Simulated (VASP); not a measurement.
# PaB (Fm-3m) in VASP: further runs

Runs on PaB. Level: PBE+U. Tasks: single point.

All numbers are computed with VASP 6.6.1; they aren't measurements. Logs are shortened: lines on timing, memory, paths and dates and some standing lists are left out, and cuts for length are marked.

**1. The cell of the first run**

It takes space group Fm-3m (No. 225, cubic). Conventional cell: a = 5.272 Å, b = 5.272 Å, c = 5.272 Å, α = 90.00°, β = 90.00°, γ = 90.00°. Within 3.5 Å of Pa (site symmetry m-3m) lie 6 B at 2.64 Å. B (site symmetry m-3m) has 6 Pa at 2.64 Å within 3.5 Å.

**2. Single point, PBE+U, collinear spin**

Contents of POSCAR:

```
PaB
1.0
    0.0000000000      2.6360817339      2.6360817339
    2.6360817339      0.0000000000      2.6360817339
    2.6360817339      2.6360817339      0.0000000000
Pa B
1 1
Direct
    0.5000000000      0.5000000000      0.5000000000
    0.0000000000      0.0000000000      0.0000000000
```

Contents of INCAR.step1:

```
  ALGO = Normal
  EDIFF = 1E-6
  ENCUT = 520
  GGA = PE
  ISIF = 2
  ISMEAR = 0
  ISPIN = 2
  LASPH = T
  LCHARG = T
  LDAU = T
  LDAUJ = 0 0
  LDAUL = 3 -1
  LDAUPRINT = 1
  LDAUTYPE = 2
  LDAUU = 3 0
  LMAXMIX = 6
  LREAL = F
  LWAVE = F
  MAGMOM = 0.05 0
  NBANDS = 19
  NELM = 150
  PREC = Accurate
  SIGMA = 0.05
```

Contents of KPOINTS.step1:

```
k-points
0
Gamma
  10 10 10
```

Contents of INCAR.step2:

```
  ALGO = Normal
  EDIFF = 1E-6
  ENCUT = 520
  GGA = PE
  ICHARG = 11
  ISIF = 2
  ISMEAR = -5
  ISPIN = 2
  LASPH = T
  LCHARG = F
  LDAU = T
  LDAUJ = 0 0
  LDAUL = 3 -1
  LDAUPRINT = 1
  LDAUTYPE = 2
  LDAUU = 3 0
  LMAXMIX = 6
  LORBIT = 11
  LREAL = F
  LWAVE = F
  MAGMOM = 0.05 0
  NBANDS = 19
  NEDOS = 2001
  NELM = 150
  PREC = Accurate
  SIGMA = 0.05
```

Contents of KPOINTS.step2:

```
k-points
0
Gamma
  15 15 15
```

Potentials or basis: VASP PAW PBE potentials, release 64 (Pa, B).

Launch:

```
$ cat potpaw_PBE.64/Pa/POTCAR potpaw_PBE.64/B/POTCAR > POTCAR
$ cp INCAR.step1 INCAR
$ cp KPOINTS.step1 KPOINTS
$ mpirun -np 1 vasp_std > vasp.out
$ cp INCAR.step2 INCAR
$ cp KPOINTS.step2 KPOINTS
$ mpirun -np 1 vasp_std > vasp.out
```

OUTCAR:

```text
EDIFF = 1E-6
   ENCUT = 520
   GGA = PE
   ICHARG = 11
   ISIF = 2
   ISMEAR = -5
   ISPIN = 2
   LASPH = T
   LORBIT = 11
   LREAL = F
   NELM = 150
   PREC = Accurate

 ion  position               nearest neighbor table
   1  0.500  0.500  0.500-   2 2.64   2 2.64   2 2.64   2 2.64   2 2.64   2 2.64
   2  0.000  0.000  0.000-   1 2.64   1 2.64   1 2.64   1 2.64   1 2.64   1 2.64

  LATTYP: Found a face centered cubic cell.
 ALAT       =     5.2721634678

  Lattice vectors:

 A1 = (   0.0000000000,   2.6360817339,   2.6360817339)
 A2 = (   2.6360817339,   0.0000000000,   2.6360817339)
 A3 = (   2.6360817339,   2.6360817339,   0.0000000000)

Analysis of symmetry for initial positions (statically):
=====================================================================
 Subroutine PRICEL returns:
 Original cell was already a primitive cell.

 Routine SETGRP: Setting up the symmetry group for a
 face centered cubic supercell.

 Subroutine GETGRP returns: Found 48 space group operations
 (whereof 48 operations were pure point group operations)
 out of a pool of 48 trial point group operations.

The static configuration has the point symmetry O_h .

Analysis of symmetry for dynamics (positions and initial velocities):
=====================================================================
 Subroutine PRICEL returns:
 Original cell was already a primitive cell.

 Routine SETGRP: Setting up the symmetry group for a
 face centered cubic supercell.

 Subroutine GETGRP returns: Found 48 space group operations
 (whereof 48 operations were pure point group operations)
 out of a pool of 48 trial point group operations.

The dynamic configuration has the point symmetry O_h .

Analysis of structural, dynamic, and magnetic symmetry:
=====================================================================
 Subroutine PRICEL returns:
 Original cell was already a primitive cell.

 Routine SETGRP: Setting up the symmetry group for a
 face centered cubic supercell.

 Subroutine GETGRP returns: Found 48 space group operations
 (whereof 48 operations were pure point group operations)
 out of a pool of 48 trial point group operations.

The overall configuration has the point symmetry O_h .

 Subroutine INISYM returns: Found 48 space group operations
 (whereof 48 operations are pure point group operations),
 and found     1 'primitive' translations

----------------------------------------------------------------------------------------

                                     Primitive cell

  volume of cell :      36.6359

  direct lattice vectors                    reciprocal lattice vectors
     0.000000000  2.636081734  2.636081734    -0.189675454  0.189675454  0.189675454
     2.636081734  0.000000000  2.636081734     0.189675454 -0.189675454  0.189675454
     2.636081734  2.636081734  0.000000000     0.189675454  0.189675454 -0.189675454

  length of vectors
     3.727982540  3.727982540  3.727982540     0.328527524  0.328527524  0.328527524

  position of ions in fractional coordinates (direct lattice)
     0.500000000  0.500000000  0.500000000
     0.000000000  0.000000000  0.000000000

  ion indices of the primitive-cell ions
   primitive index   ion index
                 1           1
                 2           2

----------------------------------------------------------------------------------------

 KPOINTS: k-points

Automatic generation of k-mesh.
 Grid dimensions read from file:
[... 73 lines left out ...]
   ISIF   =      2    stress and relaxation
   ISYM   =      2    0-nonsym 1-usesym 2-fastsym
   POTIM  = 0.5000    time-step for ionic-motion
   TEBEG  =    0.0;   TEEND  =   0.0 temperature during run
   PSTRESS=    0.0 pullay stress
   NELECT =      16.0000    total number of electrons
   NUPDOWN=      -1.0000    fix difference up-down
   EMIN   =  10.00;   EMAX   =-10.00  energy-range for DOS
   EFERMI =   0.00;   METHOD = LEGACY
   ISMEAR =    -5;   SIGMA  =   0.05  broadening in eV -4-tet -1-fermi 0-gaus
   EFERMI_NEDOS =   21; number of points for ismear=-14 and -15
   IALGO  =     38    algorithm
   IMIX   =      4    mixing-type and parameters
     AMIX     =   0.40;   BMIX     =  1.00
     AMIX_MAG =   1.60;   BMIX_MAG =  1.00
  volume/ion in A,a.u.               =      18.32       123.62
  Fermi-wavevector in a.u.,A,eV,Ry     =   1.242070  2.347171 20.990212  1.542737
  Thomas-Fermi vector in A             =   2.376440
   LORBIT       =     11    0 simple, 1 ext, 2 COOP (PROOUT), +10 PAW based schemes
 LDA+U is selected, type is set to LDAUTYPE =  2
   angular momentum for each species LDAUL =     3   -1
   U (eV)           for each species LDAUU =   3.0  0.0
   J (eV)           for each species LDAUJ =   0.0  0.0
   GGA     = PE    functional components
   LHFCALC =     F    Hartree Fock is set to
   AEXX    =    0.0000 exact exchange contribution
   IVDW    =     0    specifies the selected vdW correction
   LEPSILON=     F    determine dielectric tensor
   LRPA    =     F    only Hartree local field effects (RPA)
 spin polarized calculation
 Fermi weights with tetrahedron method with Bloechl corrections
  energy-cutoff  :      520.00
  volume of cell :       36.64
 maximum number of plane-waves:      1002

atom =   1  type =  1  l = 3

 onsite density matrix

spin component  1

  0.0633  0.0000  0.0217 -0.0000 -0.0000 -0.0000 -0.0000
  0.0000  0.0282  0.0000 -0.0000 -0.0000 -0.0000 -0.0000
  0.0217  0.0000  0.0521 -0.0000 -0.0000  0.0000 -0.0000
 -0.0000 -0.0000 -0.0000  0.0801  0.0000  0.0000 -0.0000
 -0.0000 -0.0000 -0.0000  0.0000  0.0521  0.0000 -0.0217
 -0.0000 -0.0000  0.0000  0.0000  0.0000  0.0353 -0.0000
 -0.0000 -0.0000 -0.0000 -0.0000 -0.0217 -0.0000  0.0633

spin component  2

  0.0633  0.0000  0.0217 -0.0000 -0.0000 -0.0000 -0.0000
  0.0000  0.0282  0.0000 -0.0000 -0.0000 -0.0000 -0.0000
  0.0217  0.0000  0.0521 -0.0000 -0.0000  0.0000 -0.0000
 -0.0000 -0.0000 -0.0000  0.0801  0.0000  0.0000 -0.0000
 -0.0000 -0.0000 -0.0000  0.0000  0.0521  0.0000 -0.0217
 -0.0000 -0.0000  0.0000  0.0000  0.0000  0.0353 -0.0000
 -0.0000 -0.0000 -0.0000 -0.0000 -0.0217 -0.0000  0.0633

 occupancies and eigenvectors

  o =  0.0282  v =  0.0000  0.0000  0.0000  0.0000  0.0000  0.0000  0.0000  0.0000  1.0000 -0.0000 -0.0000  0.0000  0.0000  0.0000      0.0000  0.0000  0.0000  0.0000  0.0000  0.0000  0.0000  0.0000  0.0000  0.0000  0.0000  0.0000  0.0000  0.0000
  o =  0.0282  v =  0.0000  1.0000  0.0000  0.0000  0.0000 -0.0000  0.0000  0.0000  0.0000  0.0000  0.0000  0.0000  0.0000  0.0000      0.0000  0.0000  0.0000  0.0000  0.0000  0.0000  0.0000  0.0000  0.0000  0.0000  0.0000  0.0000  0.0000  0.0000
  o =  0.0353  v =  0.0000  0.0000  0.0000  0.0000  0.0000  0.0000  0.0000 -0.6124  0.0000  0.7906 -0.0000 -0.0000 -0.0000 -0.0000      0.0000  0.0000  0.0000  0.0000  0.0000  0.0000  0.0000  0.0000  0.0000  0.0000  0.0000  0.0000  0.0000  0.0000
  o =  0.0353  v =  0.0000  0.0000  0.0000  0.0000  0.0000  0.0000  0.0000  0.0000  0.0000 -0.0000  0.0000 -0.7906 -0.0000 -0.6124      0.0000  0.0000  0.0000  0.0000  0.0000  0.0000  0.0000  0.0000  0.0000  0.0000  0.0000  0.0000  0.0000  0.0000
  o =  0.0353  v =  0.0000  0.0000  0.0000  0.0000  0.0000  0.0000  0.0000  0.0000  0.0000 -0.0000  0.0000  0.0000 -1.0000  0.0000      0.0000  0.0000  0.0000  0.0000  0.0000  0.0000  0.0000  0.0000  0.0000  0.0000  0.0000  0.0000  0.0000  0.0000
  o =  0.0353  v = -0.6124  0.0000  0.7906 -0.0000 -0.0000 -0.0000 -0.0000  0.0000  0.0000  0.0000  0.0000  0.0000  0.0000  0.0000      0.0000  0.0000  0.0000  0.0000  0.0000  0.0000  0.0000  0.0000  0.0000  0.0000  0.0000  0.0000  0.0000  0.0000
  o =  0.0353  v =  0.0000  0.0000 -0.0000 -0.0000 -0.7906 -0.0000 -0.6124  0.0000  0.0000  0.0000  0.0000  0.0000  0.0000  0.0000      0.0000  0.0000  0.0000  0.0000  0.0000  0.0000  0.0000  0.0000  0.0000  0.0000  0.0000  0.0000  0.0000  0.0000
  o =  0.0353  v =  0.0000 -0.0000 -0.0000  0.0000  0.0000 -1.0000  0.0000  0.0000  0.0000  0.0000  0.0000  0.0000  0.0000  0.0000      0.0000  0.0000  0.0000  0.0000  0.0000  0.0000  0.0000  0.0000  0.0000  0.0000  0.0000  0.0000  0.0000  0.0000
  o =  0.0801  v =  0.0000  0.0000  0.0000  0.0000  0.0000  0.0000  0.0000  0.0000  0.0000  0.0000  1.0000 -0.0000  0.0000  0.0000      0.0000  0.0000  0.0000  0.0000  0.0000  0.0000  0.0000  0.0000  0.0000  0.0000  0.0000  0.0000  0.0000  0.0000
  o =  0.0801  v =  0.0000  0.0000  0.0000  0.0000  0.0000  0.0000  0.0000 -0.7906  0.0000 -0.6124  0.0000  0.0000  0.0000  0.0000      0.0000  0.0000  0.0000  0.0000  0.0000  0.0000  0.0000  0.0000  0.0000  0.0000  0.0000  0.0000  0.0000  0.0000
  o =  0.0801  v =  0.0000  0.0000  0.0000  0.0000  0.0000  0.0000  0.0000  0.0000  0.0000 -0.0000 -0.0000 -0.6124  0.0000  0.7906      0.0000  0.0000  0.0000  0.0000  0.0000  0.0000  0.0000  0.0000  0.0000  0.0000  0.0000  0.0000  0.0000  0.0000
  o =  0.0801  v =  0.0000  0.0000  0.0000  1.0000 -0.0000  0.0000  0.0000  0.0000  0.0000  0.0000  0.0000  0.0000  0.0000  0.0000      0.0000  0.0000  0.0000  0.0000  0.0000  0.0000  0.0000  0.0000  0.0000  0.0000  0.0000  0.0000  0.0000  0.0000
  o =  0.0801  v =  0.0000  0.0000 -0.0000 -0.0000 -0.6124 -0.0000  0.7906  0.0000  0.0000  0.0000  0.0000  0.0000  0.0000  0.0000      0.0000  0.0000  0.0000  0.0000  0.0000  0.0000  0.0000  0.0000  0.0000  0.0000  0.0000  0.0000  0.0000  0.0000
  o =  0.0801  v = -0.7906  0.0000 -0.6124  0.0000  0.0000  0.0000  0.0000  0.0000  0.0000  0.0000  0.0000  0.0000  0.0000  0.0000      0.0000  0.0000  0.0000  0.0000  0.0000  0.0000  0.0000  0.0000  0.0000  0.0000  0.0000  0.0000  0.0000  0.0000

 number of electron      15.9999999 magnetization       0.0000463

 Free energy of the ion-electron system (eV)
  ---------------------------------------------------
  ext. energy  EPLUGINS =         0.00000000
  ---------------------------------------------------
  free energy    TOTEN  =       -14.91173676 eV

  energy without entropy =      -14.91173676  energy(sigma->0) =      -14.91173676

 E-fermi :   9.4888     XC(G=0): -11.5202

 val. band max:        9.5439751208   @ k =  -0.4667   0.4667   0.0000
 cond. band min:       9.4895178766   @ k =   0.4000   0.3333   0.0000
 fundamental gap:     -0.0544572442
 Fermi energy:         9.4888195541

 spin component 1

 k-point     1 :       0.0000    0.0000    0.0000
  band No.  band energies     occupation
      1     -33.2126      1.00000
      2      -8.7413      1.00000
      3      -8.7413      1.00000
      4      -8.7413      1.00000
      5       1.5950      1.00000
      6       9.0855      1.00000
[... 1049 lines left out ...]
     18      15.4436      0.00000
     19      15.8260      0.00000

 [... further k-points ...]

------------------------ aborting loop because EDIFF is reached ----------------------------------------

  FORCE on cell =-STRESS in cart. coord.  units (eV):
  Direction    XX          YY          ZZ          XY          YZ          ZX
  --------------------------------------------------------------------------------------
  -------------------------------------------------------------------------------------
  Total       -0.2797258     -0.2797258     -0.2797258     -0.0000000     -0.0000000      0.0000000
  in kB      -12.2330997    -12.2330997    -12.2330997     -0.0000000     -0.0000000      0.0000000
  external PRESSURE =     -12.2330997 kB  Pullay stress =       0.0000000 kB

 VOLUME and BASIS-vectors are now :
 -----------------------------------------------------------------------------
  energy-cutoff  :      520.00
  volume of cell :       36.64
      direct lattice vectors                 reciprocal lattice vectors
     0.000000000  2.636081734  2.636081734    -0.189675454  0.189675454  0.189675454
     2.636081734  0.000000000  2.636081734     0.189675454 -0.189675454  0.189675454
     2.636081734  2.636081734  0.000000000     0.189675454  0.189675454 -0.189675454

 POSITION                                       TOTAL-FORCE (eV/Angst)
 -----------------------------------------------------------------------------------
      2.63608      2.63608      2.63608         0.000000      0.000000      0.000000
      0.00000      0.00000      0.00000        -0.000000     -0.000000     -0.000000
 -----------------------------------------------------------------------------------
    total drift:                                0.000000      0.000000      0.000000

  FREE ENERGIE OF THE ION-ELECTRON SYSTEM (eV)
  ---------------------------------------------------
  free  energy   TOTEN  =       -14.9117367571 eV

  energy  without entropy=      -14.9117367571  energy(sigma->0) =      -14.91173676

 total charge

# of ion       s       p       d       f       tot
--------------------------------------------------
    1        2.208   6.007   1.603   0.724  10.543
    2        0.753   1.043   0.000   0.000   1.796
--------------------------------------------------
tot          2.961   7.050   1.603   0.724  12.339

 magnetization (x)

# of ion       s       p       d       f       tot
--------------------------------------------------
    1        0.000   0.000   0.000   0.000   0.000
    2        0.000   0.000   0.000   0.000   0.000
--------------------------------------------------
tot          0.000   0.000   0.000   0.000   0.000
```

Wall time 2.4 min (1 thread of Intel Xeon Platinum 8375C at 2.90GHz (Ice Lake), shared host); peak memory 0.28 GiB.

Results:

- Net moment: 0.00 μB per cell
- Valence electrons inside the program's atomic spheres: Pa 10.54; B 1.80

Eigenvalues of the final occupation matrices:
```
    site  spin  trace                         eigenvalues
site 1 f     1   0.37  0.03 0.04 0.04 0.04 0.08 0.08 0.08
site 1 f     2   0.37  0.03 0.04 0.04 0.04 0.08 0.08 0.08
```

Caveat: spin-orbit coupling is left out, which moves the levels of the heavy elements; the U is typed as a test and isn't derived for this compound.

**3. Single point, PBE+U, collinear spin**

This run uses another cell than the first one, of 17.75 Å³/atom.

Contents of INCAR:

```
PREC = Accurate
ENCUT = 520
EDIFF = 1E-7
ISMEAR = 0
SIGMA = 0.05
LREAL = F
LASPH = T
NELM = 150
ALGO = Normal
ISIF = 2
LWAVE = F
LCHARG = F
ISPIN = 2
MAGMOM = 2 0
LORBIT = 11
LMAXMIX = 6
LDAU = T
LDAUTYPE = 2
LDAUL = 3 -1
LDAUU = 3 0
LDAUJ = 0 0
LDAUPRINT = 1
GGA = PE
NBANDS = 19
```

Contents of KPOINTS:

```
Automatic mesh
0
Gamma
  10 10 10
```

Contents of POSCAR:

```
PaB
1.0
    0.0000000000      2.6085639698      2.6085639698
    2.6085639698      0.0000000000      2.6085639698
    2.6085639698      2.6085639698      0.0000000000
Pa B
1 1
Direct
    0.5000000000      0.5000000000      0.5000000000
    0.0000000000      0.0000000000      0.0000000000
```

Potentials or basis: VASP PAW PBE potentials, release 64 (Pa, B).

Launch:

```
$ cat potpaw_PBE.64/Pa/POTCAR potpaw_PBE.64/B/POTCAR > POTCAR
$ mpirun -np 1 vasp_std > vasp.out
```

Run time: 70 s. Hardware: 1 thread of Intel Xeon Platinum 8375C at 2.90GHz (Ice Lake), shared host; peak memory 0.22 GiB.

It converged, with:

| Item | Value |
| --- | --- |
| Free energy | -14.8913 eV |
| Pressure | 4.7 GPa |
| Band gap on the k mesh | zero (filled and empty bands overlap) |
| Net moment | 0.00 μB per cell |
| Valence electrons inside the program's atomic spheres | Pa 10.63; B 1.82 |

Levels at points of the mesh, in eV from the Fermi level:
Spin up:
```tsv
k point	band 5	band 6	band 7	band 8	band 9	band 10	band 11	band 12
(0.00, 0.00, 0.00)	-8.00	-0.45	-0.45	-0.45	0.67	1.06	1.06	1.06
(0.50, 0.00, 0.00)	-4.34	-3.62	-2.04	-2.04	1.07	1.27	1.27	1.94
(0.50, 0.50, 0.00)	-7.03	-1.95	0.12	0.12	1.04	1.46	1.69	1.77
```
Spin down:
| k point | band 5 | band 6 | band 7 | band 8 | band 9 | band 10 | band 11 | band 12 |
| --- | --- | --- | --- | --- | --- | --- | --- | --- |
| (0.00, 0.00, 0.00) | -8.00 | -0.45 | -0.45 | -0.45 | 0.67 | 1.06 | 1.06 | 1.06 |
| (0.50, 0.00, 0.00) | -4.34 | -3.62 | -2.04 | -2.04 | 1.07 | 1.27 | 1.27 | 1.94 |
| (0.50, 0.50, 0.00) | -7.03 | -1.95 | 0.12 | 0.12 | 1.04 | 1.46 | 1.69 | 1.77 |

Eigenvalues of the final occupation matrices:
| site | spin | trace | eigenvalues |
| --- | --- | --- | --- |
| site 1 f | 1 | 0.38 | 0.03 0.04 0.04 0.04 0.08 0.08 0.08 |
| site 1 f | 2 | 0.38 | 0.03 0.04 0.04 0.04 0.08 0.08 0.08 |

Caveat: the cell stands under pressure; spin-orbit coupling is left out, which moves the levels of the heavy elements; the U is typed as a test and isn't derived for this compound.

(Part 1 of 2 ends here.)

The gap in the log of VASP goes by the Fermi energy; the results here count the filled bands.